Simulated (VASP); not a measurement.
MnCu: single point with PBE

MnCu:

```xyz
2
Lattice="-1.8852 -1.8852 -3.6930 -1.8852 -3.6930 -1.8852 -3.6930 -1.8852 -1.8852" Properties=species:S:1:pos:R:3 pbc="T T T"
Mn    0.0000    0.0000    0.0000
Cu   -3.7317   -3.7317   -3.7317
```

* Program: VASP 6.6.1
* Task: single point
* Functional: PBE
* Potentials or basis: VASP PAW PBE potentials, release 64 (Mn_pv, Cu)
* Cutoff: 520 eV
* k mesh: 18 × 18 × 18
* Occupations: gaussian, width 0.1 eV
* Spin: no spin polarisation

| Quantity | Value |
| --- | --- |
| Pressure | -12.7 GPa |
| Band gap on the k mesh | zero (bands 12 and 13 overlap by 1.13 eV) |

Stress tensor (GPa, compression positive):
```
-12.69   3.13   3.13
  3.13 -12.69   3.13
  3.13   3.13 -12.69
```

Levels at points of the mesh, in eV from the Fermi level:
```
           k point  band 10  band 11  band 12  band 13  band 14  band 15
(0.00, 0.00, 0.00)    -2.22    -0.65    -0.52    -0.52     0.75     0.75
(0.50, 0.00, 0.00)    -1.64    -1.29     0.11     1.59     1.65     3.22
(0.50, 0.50, 0.00)    -0.84    -0.28     0.47     0.57     1.65     2.34
(0.50, 0.50, 0.50)    -2.23    -1.75    -0.65    -0.65     0.62     0.62
```

It took 6.1 min on 1 thread of Intel(R) Xeon(R) 6975P-C (Granite Rapids), on a shared host, peak memory 0.43 GiB.

Caveat: the cell stands under tension; the run has no spin polarisation. Spin polarisation is off, so any magnetic state and its effect on volume and gap are missing.
